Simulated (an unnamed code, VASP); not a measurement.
SnO2: VASP beside the unnamed code

```
CELL_PARAMETERS angstrom
-5.32512 5.32512 1.59478
5.32512 -5.32512 1.59478
5.32512 5.32512 -1.59478
ATOMIC_POSITIONS crystal
Sn 0.34924 0.16585 0.51509
Sn 0.83415 0.34924 0.18339
Sn 0.16585 0.65076 0.81661
Sn 0.65076 0.83415 0.48491
O 0.15998 0.45879 0.61877
O 0.54121 0.15998 0.70120
O 0.45879 0.84002 0.29880
O 0.84002 0.54121 0.38123
O 0.84347 0.79045 0.63392
O 0.20955 0.84347 0.05302
O 0.15653 0.20955 0.36608
O 0.79045 0.15653 0.94698
```

Alike in both runs: functional r2SCAN; k mesh 6 × 6 × 6; occupations gaussian, width 0.1 eV; no spin polarisation.

The unnamed code relaxed the structure, and its values are those at the end. VASP's run is a single point on that final structure, the one shown.

|  | VASP | unnamed code |
| --- | --- | --- |
| version | VASP 6.6.1 | unnamed code |
| potentials or method | VASP PAW PBE potentials, release 64 (Sn_d, O) | scalar-relativistic, plane waves, PAW |
| plane-wave cutoff (eV) | 520 | 500 |
| valence electrons in the cell | 104 | 104 |

```csv
,VASP,unnamed code,unnamed code less VASP
gap on the k mesh at the Fermi level (eV),2.63,2.62,-0.004
least direct gap on the mesh (eV),2.83,2.83,-0.003
pressure (GPa),1.0,0.1,-0.93
rms of the force components (eV/Å),0.037,0.023,-0.0139
```

VASP's potentials were made for PBE, not for r2SCAN. The functional is the same, so the differences come from potentials, cutoffs and numerics.

How long it took:

|  | VASP | unnamed code |
| --- | --- | --- |
| wall time | not given | 85 s |
| run on | 1 core | 2 threads |
| processor | virtual AMD Turin | Intel Xeon Platinum 8488C (Sapphire Rapids) |
| launch command | `mpirun -np 1 vasp_std > vasp.out` | `dft run input.yaml --threads 2 --pin off --max-ram 5120MiB --backend cpu --events-out ev --progress --plain --runs-dir out` |

Each time is that of a single run on a shared host, so it is rough. The unnamed code's time covers its whole relaxation, of 5 steps. The unnamed code was a development build.
